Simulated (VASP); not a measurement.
# Al3Si2I (P6/mmm) in VASP: notebook

Al3Si2I is run at these levels: PBE; tasks: single point.

Program: VASP 6.6.1. These are calculated values, not measurements. Logs are shortened: lines on timing, memory, paths and dates and some standing lists are left out, and cuts for length are marked.

### 1 The cell of the first run

The structure is hexagonal, space group P6/mmm (No. 191). Conventional cell: a = 4.969 Å, b = 4.969 Å, c = 11.359 Å, α = 90.00°, β = 90.00°, γ = 120.00°. Within 3.7 Å of Al (site symmetry 6/mmm) lie 2 Al at 2.80 Å. Within 3.7 Å of Al (site symmetry 6mm) lie 1 Al at 2.80 Å and 1 I at 2.88 Å. Si (site symmetry -6m2) has 3 Si at 2.87 Å and 3 I at 2.87 Å within 3.8 Å. I (site symmetry 6/mmm) has 6 Si at 2.87 Å and 2 Al at 2.88 Å within 3.8 Å.

The cell was generated, and may not be a known phase.

### 2 Single point, PBE

INCAR

```
SYSTEM = Al3Si2I
PREC = Accurate ; ENCUT = 500
EDIFF = 1E-6 ; ISMEAR = 0
SIGMA = 0.15 ; LREAL = .False.
LASPH = .True. ; NELM = 120
ALGO = Normal ; ISIF = 2
LWAVE = .False. ; LCHARG = .False.
GGA = PE ; NBANDS = 21
GGA_COMPAT = .False.
```

KPOINTS

```
Automatic mesh
0
Gamma
  3 3 2
  0 0 0
```

POSCAR

```
Al3Si2I
1.0
    4.9689564010      0.0000000000      0.0000000000
   -2.4844782005      4.3032424735      0.0000000000
    0.0000000000      0.0000000000     11.3589037983
Al Si I
3 2 1
Direct
    0.0000000000      0.0000000000      0.0000000000
    0.0000000000      0.0000000000      0.2468166988
    0.0000000000      0.0000000000      0.7531833012
    0.3333333333      0.6666666667      0.5000000000
    0.6666666667      0.3333333333      0.5000000000
    0.0000000000      0.0000000000      0.5000000000
```

Potentials or basis: VASP PAW PBE potentials, release 64 (Al, Si, I).

The run is started by

```console
$ cat potpaw_PBE.64/Al/POTCAR potpaw_PBE.64/Si/POTCAR potpaw_PBE.64/I/POTCAR > POTCAR
$ mpirun -np 1 vasp_std > vasp.out
```

OUTCAR:

```text
SYSTEM = Al3Si2I
   PREC = Accurate
   ENCUT = 500
   EDIFF = 1E-6
   ISMEAR = 0
   LREAL = .False.
   LASPH = .True.
   NELM = 120
   ISIF = 2
   GGA = PE

 ion  position               nearest neighbor table
   1  0.000  0.000  0.000-   2 2.80   3 2.80
   2  0.000  0.000  0.247-   1 2.80   6 2.88
   3  0.000  0.000  0.753-   1 2.80   6 2.88
   4  0.333  0.667  0.500-   5 2.87   5 2.87   6 2.87   6 2.87   6 2.87   5 2.87
   5  0.667  0.333  0.500-   4 2.87   4 2.87   6 2.87   6 2.87   6 2.87   4 2.87
   6  0.000  0.000  0.500-   4 2.87   5 2.87   4 2.87   5 2.87   5 2.87   4 2.87   2 2.88   3 2.88

  LATTYP: Found a hexagonal cell.
 ALAT       =     4.9689564010
 C/A-ratio  =     2.2859737300

  Lattice vectors:

 A1 = (   4.9689564010,   0.0000000000,   0.0000000000)
 A2 = (  -2.4844782005,   4.3032424735,   0.0000000000)
 A3 = (   0.0000000000,   0.0000000000,  11.3589037983)

Analysis of symmetry for initial positions (statically):
=====================================================================
 Subroutine PRICEL returns:
 Original cell was already a primitive cell.

 Routine SETGRP: Setting up the symmetry group for a
 hexagonal supercell.

 Subroutine GETGRP returns: Found 24 space group operations
 (whereof 24 operations were pure point group operations)
 out of a pool of 24 trial point group operations.

The static configuration has the point symmetry D_6h.

Analysis of symmetry for dynamics (positions and initial velocities):
=====================================================================
 Subroutine PRICEL returns:
 Original cell was already a primitive cell.

 Routine SETGRP: Setting up the symmetry group for a
 hexagonal supercell.

 Subroutine GETGRP returns: Found 24 space group operations
 (whereof 24 operations were pure point group operations)
 out of a pool of 24 trial point group operations.

The dynamic configuration has the point symmetry D_6h.

 Subroutine INISYM returns: Found 24 space group operations
 (whereof 24 operations are pure point group operations),
 and found     1 'primitive' translations

----------------------------------------------------------------------------------------

                                     Primitive cell

  volume of cell :     242.8832

  direct lattice vectors                    reciprocal lattice vectors
     4.968956401  0.000000000  0.000000000     0.201249502  0.116191454  0.000000000
    -2.484478200  4.303242474  0.000000000     0.000000000  0.232382908  0.000000000
     0.000000000  0.000000000 11.358903798     0.000000000  0.000000000  0.088036664

  length of vectors
     4.968956401  4.968956401 11.358903798     0.232382908  0.232382908  0.088036664

  position of ions in fractional coordinates (direct lattice)
     0.000000000  0.000000000  0.000000000
     0.000000000  0.000000000  0.246816699
     0.000000000  0.000000000  0.753183301
     0.333333333  0.666666667  0.500000000
     0.666666667  0.333333333  0.500000000
     0.000000000  0.000000000  0.500000000

  ion indices of the primitive-cell ions
   primitive index   ion index
                 1           1
                 2           2
                 3           3
                 4           4
                 5           5
                 6           6

----------------------------------------------------------------------------------------

 KPOINTS: Automatic mesh

Automatic generation of k-mesh.
 Grid dimensions read from file:
 generate k-points for:    3    3    2

 Generating k-lattice:

  Cartesian coordinates                     Fractional coordinates (reciprocal lattice)
     0.067083167  0.038730485  0.000000000     0.333333333  0.000000000  0.000000000
     0.000000000  0.077460969  0.000000000     0.000000000  0.333333333  0.000000000
     0.000000000  0.000000000  0.044018332     0.000000000  0.000000000  0.500000000

  Length of vectors
     0.077460969  0.077460969  0.044018332

  Shift w.r.t. Gamma in fractional coordinates (k-lattice)
     0.000000000  0.000000000  0.000000000

 Subroutine IBZKPT returns following result:
 ===========================================

 Found      6 irreducible k-points:

 Following reciprocal coordinates:
            Coordinates               Weight
  0.000000  0.000000  0.000000      1.000000
  0.333333  0.000000  0.000000      6.000000
  0.333333  0.333333  0.000000      2.000000
  0.000000  0.000000  0.500000      1.000000
  0.333333  0.000000  0.500000      6.000000
  0.333333  0.333333  0.500000      2.000000
   k-points           NKPTS =      6   k-points in BZ     NKDIM =      6   number of bands    NBANDS=     21
   number of dos      NEDOS =    301   number of ions     NIONS =      6
   total plane-waves  NPLWV = 108864
   dimension x,y,z NGX =    36 NGY =   36 NGZ =   84
   dimension x,y,z NGXF=    72 NGYF=   72 NGZF=  168
   ions per type =               3   2   1
   NGX,Y,Z   is equivalent  to a cutoff of  12.04, 12.04, 12.29 a.u.
   NGXF,Y,Z  is equivalent  to a cutoff of  24.09, 24.09, 24.59 a.u.
 SYSTEM =  Al3Si2I
   PREC   = accura    normal or accurate (medium, high low for compatibility)
   ISTART =      0    job   : 0-new  1-cont  2-samecut
   ICHARG =      2    charge: 1-file 2-atom 10-const
   ISPIN  =      1    spin polarized calculation?
   LNONCOLLINEAR =      F non collinear calculations
   LSORBIT =      F    spin-orbit coupling
   LASPH  =      T    aspherical Exc in radial PAW
   ENCUT  =  500.0 eV  36.75 Ry    6.06 a.u.   9.06  9.06 20.71*2*pi/ulx,y,z
   NELM   =    120;   NELMIN=  2; NELMDL= -5     # of ELM steps
   EDIFF  = 0.1E-05   stopping-criterion for ELM
   LREAL  =      F    real-space projection
[... 7 lines left out ...]
   TEBEG  =    0.0;   TEEND  =   0.0 temperature during run
   PSTRESS=    0.0 pullay stress
   NELECT =      24.0000    total number of electrons
   NUPDOWN=      -1.0000    fix difference up-down
   EMIN   =  10.00;   EMAX   =-10.00  energy-range for DOS
   EFERMI =   0.00;   METHOD = LEGACY
   ISMEAR =     0;   SIGMA  =   0.15  broadening in eV -4-tet -1-fermi 0-gaus
   EFERMI_NEDOS =   21; number of points for ismear=-14 and -15
   IALGO  =     38    algorithm
   IMIX   =      4    mixing-type and parameters
     AMIX     =   0.40;   BMIX     =  1.00
     AMIX_MAG =   1.60;   BMIX_MAG =  1.00
  volume/ion in A,a.u.               =      40.48       273.18
  Fermi-wavevector in a.u.,A,eV,Ry     =   0.756855  1.430249  7.793821  0.572830
  Thomas-Fermi vector in A             =   1.855070
   LORBIT       =      0    0 simple, 1 ext, 2 COOP (PROOUT), +10 PAW based schemes
   GGA     = PE    functional components
   LHFCALC =     F    Hartree Fock is set to
   AEXX    =    0.0000 exact exchange contribution
   IVDW    =     0    specifies the selected vdW correction
   LEPSILON=     F    determine dielectric tensor
   LRPA    =     F    only Hartree local field effects (RPA)
 non-spin polarized calculation
 Gauss-broadening in eV      SIGMA  =   0.15
  energy-cutoff  :      500.00
  volume of cell :      242.88
 maximum number of plane-waves:      6222
   NGX = 19   NGY = 19   NGZ = 41

 number of electron      24.0000002 magnetization

 Free energy of the ion-electron system (eV)
  ---------------------------------------------------
  ext. energy  EPLUGINS =         0.00000000
  ---------------------------------------------------
  free energy    TOTEN  =       -14.67010990 eV

  energy without entropy =      -14.56670173  energy(sigma->0) =      -14.61840582

 E-fermi :   1.8577     XC(G=0):  -7.0213

 val. band max:        1.8497887861   @ k =   0.3333   0.0000   0.5000
 cond. band min:       1.9489626124   @ k =   0.3333   0.0000   0.5000
 fundamental gap:      0.0991738263
 Fermi energy:         1.8576813893

 k-point     1 :       0.0000    0.0000    0.0000
  band No.  band energies     occupation
      1     -13.0764      2.00000
      2      -5.2525      2.00000
      3      -4.6161      2.00000
      4      -3.8001      2.00000
      5      -3.3624      2.00000
      6      -3.3624      2.00000
[... 13 lines left out ...]
     20       5.7010      0.00000
     21       5.7038      0.00000

 k-point     2 :       0.3333    0.0000    0.0000
  band No.  band energies     occupation
      1     -12.8042      2.00000
      2      -6.9878      2.00000
      3      -4.2804      2.00000
      4      -4.0875      2.00000
      5      -4.0599      2.00000
      6      -3.4814      2.00000
[... 13 lines left out ...]
     20       4.7733      0.00000
     21       5.3064      0.00000

 k-point     3 :       0.3333    0.3333    0.0000
  band No.  band energies     occupation
      1     -12.6489      2.00000
      2      -6.7388      2.00000
      3      -6.7388      2.00000
      4      -4.0791      2.00000
      5      -3.2907      2.00000
      6      -1.1277      2.00000
[... 13 lines left out ...]
     20       5.1157      0.00000
     21       5.8941      0.00000

 k-point     4 :       0.0000    0.0000    0.5000
  band No.  band energies     occupation
      1     -13.0764      2.00000
      2      -5.2525      2.00000
      3      -4.7205      2.00000
      4      -3.3624      2.00000
      5      -3.3624      2.00000
      6      -3.2748      2.00000
[... 13 lines left out ...]
     20       5.0163      0.00000
     21       5.5265      0.00000

 k-point     5 :       0.3333    0.0000    0.5000
  band No.  band energies     occupation
      1     -12.8042      2.00000
      2      -6.9878      2.00000
      3      -4.3866      2.00000
      4      -4.0875      2.00000
      5      -4.0598      2.00000
      6      -2.9637      2.00000
[... 13 lines left out ...]
     20       4.9141      0.00000
     21       5.2657      0.00000

 k-point     6 :       0.3333    0.3333    0.5000
  band No.  band energies     occupation
      1     -12.6489      2.00000
      2      -6.7388      2.00000
      3      -6.7388      2.00000
      4      -4.1862      2.00000
      5      -2.7791      2.00000
      6      -2.1524      2.00000
[... 13 lines left out ...]
     20       5.8925      0.00000
     21       5.8925      0.00000

------------------------ aborting loop because EDIFF is reached ----------------------------------------

  FORCE on cell =-STRESS in cart. coord.  units (eV):
  Direction    XX          YY          ZZ          XY          YZ          ZX
  --------------------------------------------------------------------------------------
  -------------------------------------------------------------------------------------
  Total        0.2494837      0.2494837      0.6786785      0.0000000      0.0000000      0.0000000
  in kB        1.6457178      1.6457178      4.4768985      0.0000000      0.0000000      0.0000000
  external PRESSURE =       2.5894447 kB  Pullay stress =       0.0000000 kB

 VOLUME and BASIS-vectors are now :
 -----------------------------------------------------------------------------
  energy-cutoff  :      500.00
  volume of cell :      242.88
      direct lattice vectors                 reciprocal lattice vectors
     4.968956401  0.000000000  0.000000000     0.201249502  0.116191454  0.000000000
    -2.484478200  4.303242474  0.000000000     0.000000000  0.232382908  0.000000000
     0.000000000  0.000000000 11.358903798     0.000000000  0.000000000  0.088036664

 POSITION                                       TOTAL-FORCE (eV/Angst)
 -----------------------------------------------------------------------------------
      0.00000      0.00000      0.00000         0.000000      0.000000     -0.000000
      0.00000      0.00000      2.80357         0.000000     -0.000000     -0.015668
      0.00000      0.00000      8.55534        -0.000000      0.000000      0.015668
     -0.00000      2.86883      5.67945         0.000000      0.000000     -0.000000
      2.48448      1.43441      5.67945        -0.000000     -0.000000     -0.000000
      0.00000      0.00000      5.67945         0.000000      0.000000     -0.000000
 -----------------------------------------------------------------------------------
    total drift:                                0.000000     -0.000000     -0.000000

  FREE ENERGIE OF THE ION-ELECTRON SYSTEM (eV)
  ---------------------------------------------------
  free  energy   TOTEN  =       -14.6701099049 eV

  energy  without entropy=      -14.5667017338  energy(sigma->0) =      -14.61840582
```

Wall time 26 s (1 thread of Intel Xeon (Emerald Rapids), shared host); peak memory 0.33 GiB.

What came out:

* Free energy: -14.6701 eV
* Pressure: 0.3 GPa
* Largest force: 0.016 eV/Å
* Band gap on the k mesh: zero (bands 12 and 13 overlap by 0.24 eV)

Forces on the atoms (eV/Å):
```
Al   0.000  0.000  0.000
Al   0.000  0.000 -0.016
Al   0.000  0.000  0.016
Si   0.000  0.000  0.000
Si   0.000  0.000  0.000
I    0.000  0.000  0.000
```

Stress tensor (GPa, compression positive):
```
0.16 0.00 0.00
0.00 0.16 0.00
0.00 0.00 0.45
```

Levels at points of the mesh, in eV from the Fermi level:
```csv
k point,band 8,band 9,band 10,band 11,band 12,band 13,band 14,band 15,band 16,band 17
"(0.00, 0.00, 0.00)",-3.44,-2.72,-2.35,-2.35,-0.13,1.54,1.54,1.67,1.98,1.98
"(0.00, 0.00, 0.50)",-3.76,-2.35,-2.35,-1.15,-0.28,-0.12,1.38,1.38,2.48,2.48
```

Caveat: the k points lie up to 0.49 Å⁻¹ apart; semilocal functionals underestimate gaps, and a narrow one can read as zero; spin-orbit coupling is left out, which moves the levels of the heavy elements.

### 3 Single point, PBE

This run uses another cell than the first one, of 44.86 Å³/atom.

INCAR

```
ALGO = Normal
EDIFF = 1E-6
ENCUT = 500
GGA = PE
GGA_COMPAT = F
ISIF = 2
ISMEAR = 0
LASPH = T
LCHARG = F
LREAL = F
LWAVE = F
NBANDS = 21
NELM = 120
PREC = Accurate
SIGMA = 0.15
```

KPOINTS

```
k-points
0
Gamma
  3 3 2
```

POSCAR

```
Al3Si2I
1.0
    5.4244607524     -0.0000000036      0.0000000000
   -2.7122303730      4.6977208152      0.0000000000
    0.0000000000      0.0000000000     10.5626924741
Al Si I
3 2 1
Direct
    0.3333333333      0.6666666667      0.5000000000
    0.6666666667      0.3333333333      0.5000000000
    0.0000000000      0.0000000000      0.0000000000
    0.0000000000      0.0000000000      0.2354737648
    0.0000000000      0.0000000000      0.7645262352
    0.0000000000      0.0000000000      0.5000000000
```

Potentials or basis: VASP PAW PBE potentials, release 64 (Al, Si, I).

The run is started by

```console
$ cat potpaw_PBE.64/Al/POTCAR potpaw_PBE.64/Si/POTCAR potpaw_PBE.64/I/POTCAR > POTCAR
$ mpirun -np 1 vasp_std > vasp.out
```

OUTCAR:

```text
EDIFF = 1E-6
   ENCUT = 500
   GGA = PE
   ISIF = 2
   ISMEAR = 0
   LASPH = T
   LREAL = F
   NELM = 120
   PREC = Accurate

 ion  position               nearest neighbor table
   1  0.333  0.667  0.500-   6 3.13   2 3.13   2 3.13   6 3.13   6 3.13   2 3.13
   2  0.667  0.333  0.500-   6 3.13   1 3.13   1 3.13   6 3.13   6 3.13   1 3.13
   3  0.000  0.000  0.000-   4 2.49   5 2.49
   4  0.000  0.000  0.235-   3 2.49   6 2.79
   5  0.000  0.000  0.765-   3 2.49   6 2.79
   6  0.000  0.000  0.500-   4 2.79   5 2.79   1 3.13   2 3.13   1 3.13   2 3.13   2 3.13   1 3.13

  LATTYP: Found a hexagonal cell.
 ALAT       =     5.4244607524
 C/A-ratio  =     1.9472336433

  Lattice vectors:

 A1 = (   5.4244607524,  -0.0000000036,   0.0000000000)
 A2 = (  -2.7122303730,   4.6977208152,   0.0000000000)
 A3 = (   0.0000000000,   0.0000000000,  10.5626924741)

Analysis of symmetry for initial positions (statically):
=====================================================================
 Subroutine PRICEL returns:
 Original cell was already a primitive cell.

[... 160 lines left out ...]

 val. band max:        0.9460831251   @ k =   0.0000   0.0000   0.5000
 cond. band min:       1.0410483967   @ k =   0.3333   0.0000   0.0000
 fundamental gap:      0.0949652716
 Fermi energy:         0.9514738487

 k-point     1 :       0.0000    0.0000    0.0000
  band No.  band energies     occupation
      1     -13.1842      2.00000
      2      -6.6298      2.00000
      3      -6.2619      2.00000
      4      -3.8327      2.00000
      5      -3.4489      2.00000
      6      -3.4489      2.00000
[... 133 lines left out ...]
     20       5.4676      0.00000
     21       5.4676      0.00000

------------------------ aborting loop because EDIFF is reached ----------------------------------------

  FORCE on cell =-STRESS in cart. coord.  units (eV):
  Direction    XX          YY          ZZ          XY          YZ          ZX
  --------------------------------------------------------------------------------------
  -------------------------------------------------------------------------------------
  Total        0.6245600      0.6245600      0.5440513      0.0000000     -0.0000000      0.0000000
  in kB        3.7176312      3.7176312      3.2384112      0.0000000     -0.0000000      0.0000000
  external PRESSURE =       3.5578912 kB  Pullay stress =       0.0000000 kB

 VOLUME and BASIS-vectors are now :
 -----------------------------------------------------------------------------
  energy-cutoff  :      500.00
  volume of cell :      269.16
      direct lattice vectors                 reciprocal lattice vectors
     5.424460752 -0.000000004  0.000000000     0.184350122  0.106434592  0.000000000
    -2.712230373  4.697720815  0.000000000     0.000000000  0.212869185  0.000000000
     0.000000000  0.000000000 10.562692474     0.000000000  0.000000000  0.094672831

 POSITION                                       TOTAL-FORCE (eV/Angst)
 -----------------------------------------------------------------------------------
      0.00000      3.13181      5.28135         0.000000      0.000000      0.000000
      2.71223      1.56591      5.28135        -0.000000      0.000000      0.000000
      0.00000      0.00000      0.00000        -0.000000      0.000000      0.000000
      0.00000      0.00000      2.48724        -0.000000      0.000000     -0.048481
      0.00000      0.00000      8.07546         0.000000     -0.000000      0.048481
      0.00000      0.00000      5.28135        -0.000000      0.000000      0.000000
 -----------------------------------------------------------------------------------
    total drift:                                0.000000     -0.000000      0.000000

  FREE ENERGIE OF THE ION-ELECTRON SYSTEM (eV)
  ---------------------------------------------------
  free  energy   TOTEN  =       -14.3049798821 eV

  energy  without entropy=      -14.2375765958  energy(sigma->0) =      -14.27127824
```

stdout:

```text
POSCAR found type information on POSCAR AlSiI
 POSCAR found :  3 types and       6 ions
 scaLAPACK will be used
 LDA part: xc-table for (Slater+PW92), standard interpolation
 POSCAR, INCAR and KPOINTS ok, starting setup
 FFT: planning ... GRIDC
 FFT: planning ... GRID_SOFT
 FFT: planning ... GRID
 WAVECAR not read
 entering main loop
```

Wall time 32 s (1 thread of Intel Xeon 8481C, shared host); peak memory 0.35 GiB.

What came out:

| Item | Value |
| --- | --- |
| Free energy | -14.3050 eV |
| Pressure | 0.4 GPa |
| Largest force | 0.048 eV/Å |
| Band gap on the k mesh | zero (bands 12 and 13 overlap by 0.74 eV) |

Forces in eV/Å, atoms in the order of the input:
```
Al   0.000  0.000  0.000
Al   0.000  0.000  0.000
Al   0.000  0.000  0.000
Si   0.000  0.000 -0.048
Si   0.000  0.000  0.048
I    0.000  0.000  0.000
```

Caveat: the k points lie up to 0.45 Å⁻¹ apart, too coarse for converged energies and pressures of a metal; spin-orbit coupling is left out, which moves the levels of the heavy elements.

The gap in the log of VASP goes by the Fermi energy; the results here count the filled bands.